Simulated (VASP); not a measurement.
# Ni (Fm-3m) in VASP: notebook, part 2 of 2

VASP 6.6.1. Earlier steps stand in the parts before.

## Step 3: Single point, PBE

This run uses another cell than the first one, of 10.85 Å³/atom, 0.996 times its volume.

INCAR

```
SYSTEM = Ni
PREC = Accurate ; ENCUT = 520
EDIFF = 1E-6 ; ISMEAR = 1
SIGMA = 0.6 ; LREAL = .FALSE.
LASPH = .TRUE. ; NELM = 100
ALGO = Normal ; ISIF = 2
LWAVE = .FALSE. ; LCHARG = .TRUE.
GGA = PE ; LELF = .TRUE.
LVHAR = .TRUE. ; NBANDS = 11
```

KPOINTS

```
Automatic mesh
0
G
  15 15 15
  0 0 0
```

POSCAR

```
Ni
1.0
    0.0000000000      1.7572466680      1.7572466680
    1.7572466680      0.0000000000      1.7572466680
    1.7572466680      1.7572466680      0.0000000000
Ni
1
Direct
    0.0000000000      0.0000000000      0.0000000000
```

Potentials or basis: VASP PAW PBE potentials, release 64 (Ni).

The run is started by

```
cat potpaw_PBE.64/Ni/POTCAR > POTCAR
mpirun -np 1 vasp_std > vasp.out
```

OUTCAR:

```text
SYSTEM = Ni
   PREC = Accurate
   ENCUT = 520
   EDIFF = 1E-6
   ISMEAR = 1
   LREAL = .FALSE.
   LASPH = .TRUE.
   NELM = 100
   ISIF = 2
   GGA = PE

 ion  position               nearest neighbor table
   1  0.000  0.000  0.000-

  LATTYP: Found a face centered cubic cell.
 ALAT       =     3.5144933360

  Lattice vectors:

 A1 = (   0.0000000000,   1.7572466680,   1.7572466680)
 A2 = (   1.7572466680,   0.0000000000,   1.7572466680)
 A3 = (   1.7572466680,   1.7572466680,   0.0000000000)

Analysis of symmetry for initial positions (statically):
=====================================================================
 Subroutine PRICEL returns:
 Original cell was already a primitive cell.

 Routine SETGRP: Setting up the symmetry group for a
 face centered cubic supercell.

 Subroutine GETGRP returns: Found 48 space group operations
 (whereof 48 operations were pure point group operations)
 out of a pool of 48 trial point group operations.

The static configuration has the point symmetry O_h .

Analysis of symmetry for dynamics (positions and initial velocities):
=====================================================================
 Subroutine PRICEL returns:
 Original cell was already a primitive cell.

 Routine SETGRP: Setting up the symmetry group for a
 face centered cubic supercell.

 Subroutine GETGRP returns: Found 48 space group operations
 (whereof 48 operations were pure point group operations)
 out of a pool of 48 trial point group operations.

The dynamic configuration has the point symmetry O_h .

 Subroutine INISYM returns: Found 48 space group operations
 (whereof 48 operations are pure point group operations),
 and found     1 'primitive' translations

----------------------------------------------------------------------------------------

                                     Primitive cell

  volume of cell :      10.8525

  direct lattice vectors                    reciprocal lattice vectors
     0.000000000  1.757246668  1.757246668    -0.284536035  0.284536035  0.284536035
     1.757246668  0.000000000  1.757246668     0.284536035 -0.284536035  0.284536035
     1.757246668  1.757246668  0.000000000     0.284536035  0.284536035 -0.284536035

  length of vectors
     2.485122070  2.485122070  2.485122070     0.492830870  0.492830870  0.492830870

  position of ions in fractional coordinates (direct lattice)
     0.000000000  0.000000000  0.000000000

  ion indices of the primitive-cell ions
   primitive index   ion index
                 1           1

----------------------------------------------------------------------------------------

 KPOINTS: Automatic mesh

Automatic generation of k-mesh.
 Grid dimensions read from file:
 generate k-points for:   15   15   15

 Generating k-lattice:

  Cartesian coordinates                     Fractional coordinates (reciprocal lattice)
    -0.018969069  0.018969069  0.018969069     0.066666667  0.000000000  0.000000000
     0.018969069 -0.018969069  0.018969069     0.000000000  0.066666667  0.000000000
     0.018969069  0.018969069 -0.018969069     0.000000000  0.000000000  0.066666667

  Length of vectors
     0.032855391  0.032855391  0.032855391

  Shift w.r.t. Gamma in fractional coordinates (k-lattice)
     0.000000000  0.000000000  0.000000000

 Subroutine IBZKPT returns following result:
 ===========================================

 Found    120 irreducible k-points:

 Following reciprocal coordinates:
            Coordinates               Weight
  0.000000  0.000000  0.000000      1.000000
  0.066667  0.000000  0.000000      8.000000
  0.133333  0.000000  0.000000      8.000000
  0.200000  0.000000  0.000000      8.000000
  0.266667  0.000000  0.000000      8.000000
  0.333333  0.000000  0.000000      8.000000
[... 16 lines left out ...]
  0.133333  0.133333  0.000000      6.000000
  0.200000  0.133333  0.000000     24.000000
 [... further k-points ...]
   k-points           NKPTS =    120   k-points in BZ     NKDIM =    120   number of bands    NBANDS=     11
   number of dos      NEDOS =    301   number of ions     NIONS =      1
   total plane-waves  NPLWV =   5832
   dimension x,y,z NGX =    18 NGY =   18 NGZ =   18
   dimension x,y,z NGXF=    36 NGYF=   36 NGZF=   36
   ions per type =               1
   NGX,Y,Z   is equivalent  to a cutoff of  12.04, 12.04, 12.04 a.u.
   NGXF,Y,Z  is equivalent  to a cutoff of  24.08, 24.08, 24.08 a.u.
 SYSTEM =  Ni
   PREC   = accura    normal or accurate (medium, high low for compatibility)
   ISTART =      0    job   : 0-new  1-cont  2-samecut
   ICHARG =      2    charge: 1-file 2-atom 10-const
   ISPIN  =      1    spin polarized calculation?
   LNONCOLLINEAR =      F non collinear calculations
   LSORBIT =      F    spin-orbit coupling
   LASPH  =      T    aspherical Exc in radial PAW
   ENCUT  =  520.0 eV  38.22 Ry    6.18 a.u.   4.62  4.62  4.62*2*pi/ulx,y,z
   NELM   =    100;   NELMIN=  2; NELMDL= -5     # of ELM steps
   EDIFF  = 0.1E-05   stopping-criterion for ELM
   LREAL  =      F    real-space projection
   EDIFFG = 0.1E-04   stopping-criterion for IOM
   NSW    =      0    number of steps for IOM
   IBRION =     -1    ionic relax: 0-MD 1-quasi-New 2-CG
   NFREE  =      0    steps in history (QN), initial steepest desc. (CG)
   ISIF   =      2    stress and relaxation
   ISYM   =      2    0-nonsym 1-usesym 2-fastsym
   POTIM  = 0.5000    time-step for ionic-motion
   TEBEG  =    0.0;   TEEND  =   0.0 temperature during run
   PSTRESS=    0.0 pullay stress
   NELECT =      10.0000    total number of electrons
   NUPDOWN=      -1.0000    fix difference up-down
   EMIN   =  10.00;   EMAX   =-10.00  energy-range for DOS
   EFERMI =   0.00;   METHOD = LEGACY
   ISMEAR =     1;   SIGMA  =   0.60  broadening in eV -4-tet -1-fermi 0-gaus
   EFERMI_NEDOS =   21; number of points for ismear=-14 and -15
   IALGO  =     38    algorithm
   IMIX   =      4    mixing-type and parameters
     AMIX     =   0.40;   BMIX     =  1.00
     AMIX_MAG =   1.60;   BMIX_MAG =  1.00
  volume/ion in A,a.u.               =      10.85        73.24
  Fermi-wavevector in a.u.,A,eV,Ry     =   1.593060  3.010447 34.529407  2.537840
  Thomas-Fermi vector in A             =   2.691349
   LORBIT       =      0    0 simple, 1 ext, 2 COOP (PROOUT), +10 PAW based schemes
   GGA     = PE    functional components
   LHFCALC =     F    Hartree Fock is set to
   AEXX    =    0.0000 exact exchange contribution
   IVDW    =     0    specifies the selected vdW correction
   LEPSILON=     F    determine dielectric tensor
   LRPA    =     F    only Hartree local field effects (RPA)
 non-spin polarized calculation
 Methfessel and Paxton  Order N= 1 SIGMA  =   0.60
  energy-cutoff  :      520.00
  volume of cell :       10.85
 maximum number of plane-waves:       303
   NGX =  9   NGY =  9   NGZ =  9

 number of electron      10.0000013 magnetization

 Free energy of the ion-electron system (eV)
  ---------------------------------------------------
  ext. energy  EPLUGINS =         0.00000000
  ---------------------------------------------------
  free energy    TOTEN  =        -5.44869059 eV

  energy without entropy =       -5.39857664  energy(sigma->0) =       -5.43198594

 E-fermi :   9.2632     XC(G=0): -13.2695

 val. band max:        9.2621928907   @ k =  -0.4667   0.3333   0.0000
 cond. band min:       9.2642157707   @ k =   0.4667   0.2667   0.0000
 fundamental gap:      0.0020228800
 Fermi energy:         9.2631902482

 k-point     1 :       0.0000    0.0000    0.0000
  band No.  band energies     occupation
      1       0.3666      2.00000
      2       7.3643      2.00007
      3       7.3643      2.00007
      4       7.3643      2.00007
      5       8.4627      2.06775
      6       8.4627      2.06775
      7      33.0767      0.00000
      8      37.0279      0.00000
      9      37.0279      0.00000
     10      37.0279      0.00000
     11      40.0391      0.00000

 k-point     2 :       0.0667    0.0000    0.0000
  band No.  band energies     occupation
      1       0.5408      2.00000
      2       7.3167      2.00004
      3       7.4038      2.00011
      4       7.4038      2.00011
      5       8.4459      2.06612
      6       8.4459      2.06612
      7      32.5024      0.00000
      8      35.1068      0.00000
      9      36.6405      0.00000
     10      36.6405      0.00000
     11      40.6192      0.00000
[... 295 lines left out ...]
 k-point    24 :       0.2000    0.1333    0.0000
  band No.  band energies     occupation
      1       1.8732      2.00000
      2       6.8754      2.00000
      3       7.7130      2.00158
      4       7.7504      2.00210
      5       8.1150      2.02092
      6       8.6438      2.05633
      7      29.1687      0.00000
      8      31.7537      0.00000
      9      32.1362      0.00000
     10      34.4287      0.00000
     11      38.9821      0.00000

 [... further k-points ...]
[... 5 lines left out ...]
  --------------------------------------------------------------------------------------
  -------------------------------------------------------------------------------------
  Total       -0.0257986     -0.0257986     -0.0257986      0.0000000      0.0000000     -0.0000000
  in kB       -3.8087167     -3.8087167     -3.8087167      0.0000000      0.0000000     -0.0000000
  external PRESSURE =      -3.8087167 kB  Pullay stress =       0.0000000 kB

 VOLUME and BASIS-vectors are now :
 -----------------------------------------------------------------------------
  energy-cutoff  :      520.00
  volume of cell :       10.85
      direct lattice vectors                 reciprocal lattice vectors
     0.000000000  1.757246668  1.757246668    -0.284536035  0.284536035  0.284536035
     1.757246668  0.000000000  1.757246668     0.284536035 -0.284536035  0.284536035
     1.757246668  1.757246668  0.000000000     0.284536035  0.284536035 -0.284536035

 POSITION                                       TOTAL-FORCE (eV/Angst)
 -----------------------------------------------------------------------------------
      0.00000      0.00000      0.00000        -0.000000     -0.000000     -0.000000
 -----------------------------------------------------------------------------------
    total drift:                                0.000000     -0.000000     -0.000000

  FREE ENERGIE OF THE ION-ELECTRON SYSTEM (eV)
  ---------------------------------------------------
  free  energy   TOTEN  =        -5.4486905861 eV

  energy  without entropy=       -5.3985766416  energy(sigma->0) =       -5.43198594
```

Run time: 18 s. Hardware: 1 thread of AMD EPYC 7R13, shared host; peak memory 0.13 GiB.

What came out:

```yaml
Free_energy: -5.4487 eV
Pressure: -0.4 GPa
Band_gap_on_the_k_mesh: zero (band 5 reaches 9.37 eV, above the bottom of band 6 at 8.42 eV)
```

Levels at points of the mesh, in eV from the Fermi level:
| k point | band 1 | band 2 | band 3 | band 4 | band 5 | band 6 | band 7 | band 8 | band 9 | band 10 |
| --- | --- | --- | --- | --- | --- | --- | --- | --- | --- | --- |
| (0.00, 0.00, 0.00) | -8.90 | -1.90 | -1.90 | -1.90 | -0.80 | -0.80 | 23.81 | 27.76 | 27.76 | 27.76 |

Caveat: the run has no spin polarisation. Spin polarisation is off, so any magnetic state and its effect on volume and gap are missing.
